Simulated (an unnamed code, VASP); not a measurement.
One calculation of ZnSnO2, two programs

Contents of INCAR:

```
SYSTEM = ZnSnO2
PREC = Accurate
ENCUT = 520
EDIFF = 1E-7
ISMEAR = 0
SIGMA = 0.1
LREAL = .False.
LASPH = .True.
NELM = 80
ALGO = Normal
ISIF = 2
LWAVE = .False.
LCHARG = .True.
GGA = PE
LELF = .True.
LVHAR = .True.
NBANDS = 27
```

KPOINTS

```
Automatic mesh
0
Gamma
  6 6 4
  0 0 0
```

The input POSCAR:

```
ZnSnO2
1.0
    3.4728612400      0.0000000000      0.0000000000
   -1.7364306200      3.0075860600      0.0000000000
    0.0000000000      0.0000000000      6.7632698800
Zn Sn O
1 1 2
Direct
    0.0000000000      0.0000000000      0.5000000000
    0.0000000000      0.0000000000      0.0000000000
    0.0000000000      0.0000000000      0.7224815400
    0.0000000000      0.0000000000      0.2775184600
```

Input for the unnamed code:

```yaml
crystal:
  lattice:
    - [3.47286124, 0.0, 0.0]
    - [-1.73643062, 3.00758606, 0.0]
    - [0.0, 0.0, 6.76326988]
  atoms:
    - { symbol: Zn, position: [0.0, 0.0, 0.5] }
    - { symbol: Sn, position: [0.0, 0.0, 0.0] }
    - { symbol: O, position: [0.0, 0.0, 0.72248154] }
    - { symbol: O, position: [0.0, 0.0, 0.27751846] }
basis:
  ecutwfc: 420
kpoints:
  mp_grid: { grid: [6, 6, 4] }
hamiltonian:
  xc: pbe
scf:
  occupations: { method: gaussian, width: 0.1 }
  lower_state_search: "off"
output:
  forces: true
  stress: true
  eigenvalues: true
```

Alike in both runs: task single point; functional PBE; k mesh 6 × 6 × 4; occupations gaussian, width 0.1 eV; no spin polarisation.

```csv
,VASP,unnamed code
version,VASP 6.6.1,unnamed code
potentials or method,"VASP PAW PBE potentials, release 64 (Zn, Sn_d, O), cutoff 520 eV","scalar-relativistic, plane waves, PAW"
valence electrons in the cell,38,38
```

VASP gave:

- gap on the k mesh at the Fermi level (eV): none
- rms of the force components (eV/Å): 3.682

Problem. Which values does the unnamed code return?

Solution. gap on the k mesh at the Fermi level (eV): none; rms of the force components (eV/Å): 3.473.

Atom by atom the forces differ by 0.210 eV/Å (rms over components). A gap of «none» marks a metal or a gap that the smearing closes.

Cost of the runs:

- unnamed code: 4.5 s of wall time on 1 thread of an Intel Xeon at 2.7 GHz, started by `dft run input.yaml --threads 1 --pin off --max-ram 2560MiB --backend cpu --events-out ev --progress --plain --runs-dir out`.

Each run was timed once on a host shared with other jobs, which can slow it. A run may also have computed things that aren't shown. The unnamed code was a development build. These times show the scale of the cost.
